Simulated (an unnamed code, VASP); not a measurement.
**Rh: VASP beside the unnamed code**

```xyz
6
Lattice="2.7093 0.0000 0.0000 -1.3547 2.3464 0.0000 0.0000 0.0000 13.2712" Properties=species:S:1:pos:R:3 pbc="T T T"
Rh    0.0000    0.0000    0.0000
Rh    0.0000    1.5642    2.2199
Rh    1.3547    0.7821    4.4157
Rh    0.0000    0.0000    6.6356
Rh    1.3547    0.7821    8.8555
Rh    0.0000    1.5642   11.0513
```

Alike in both runs: functional PBE; k mesh 18 × 18 × 4; occupations gaussian, width 0.1 eV; no spin polarisation.

The unnamed code relaxed the structure, and its values are those at the end. VASP's run is a single point on that final structure, the one shown.

|  | VASP | unnamed code |
| --- | --- | --- |
| version | VASP 6.6.1 | unnamed code |
| potentials or method | VASP PAW PBE potentials, release 64 (Rh_pv) | scalar-relativistic, plane waves, PAW |
| plane-wave cutoff (eV) | 520 | 420 |
| valence electrons in the cell | 90 | 102 |

|  | VASP | unnamed code | unnamed code less VASP |
| --- | --- | --- | --- |
| gap on the k mesh at the Fermi level (eV) | none | none | - |
| pressure (GPa) | 0.1 | 0.0 | -0.10 |

A gap of «none» marks a metal or a gap that the smearing closes. VASP's potentials hold 90 valence electrons a cell and the unnamed code's 102, so a difference there can come from the potentials and not from the codes.

Cost of the runs:

- unnamed code: 152 s of wall time on 1 thread of an Arm Neoverse V1, started by `dft run input.yaml --threads 1 --pin off --max-ram 2560MiB --backend cpu --events-out ev --progress --plain --runs-dir out`.

Each run was timed once on a host shared with other jobs, which can slow it. The unnamed code's time covers its whole relaxation, of 5 steps. The unnamed code was a development build. These times show the scale of the cost.
